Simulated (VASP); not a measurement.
Zn, 2 atoms in the cell. Symmetry: P6_3/mmc, No. 194, hexagonal system. Conventional cell: a = 2.687 Å, b = 2.687 Å, c = 4.988 Å, α = 90.00°, β = 90.00°, γ = 120.00°. Within 3.5 Å of Zn (site symmetry -6m2) lie 12 Zn at 2.69 to 2.94 Å. 

```yaml
Program: VASP 6.6.1
Task: electric field gradients
Functional: PBE
Potentials_or_basis: VASP PAW PBE potentials, release 64 (Zn)
Cutoff: 400 eV
k_mesh: 18 × 18 × 8
Occupations: fermi-dirac, width 0.03 eV
Spin: no spin polarisation
Dipole_correction: no
Further_INCAR_settings: ALGO = Normal; EDIFF = 1e-08; NBANDS = 19
```

Potentials or basis: VASP PAW PBE potentials, release 64 (Zn).

Launch:

```sh
$ cat potpaw_PBE.64/Zn/POTCAR > POTCAR
$ mpirun -np 1 vasp_std > vasp.out
```

Hardware: 1 thread of Intel Xeon 8259CL, on a shared host.

Q: How long does it take, and how much memory?

A: Run time: 58 s on 1 thread of Intel Xeon 8259CL, on a shared host, peak memory 0.17 GiB. Counts: scf iterations 14, k points 185.
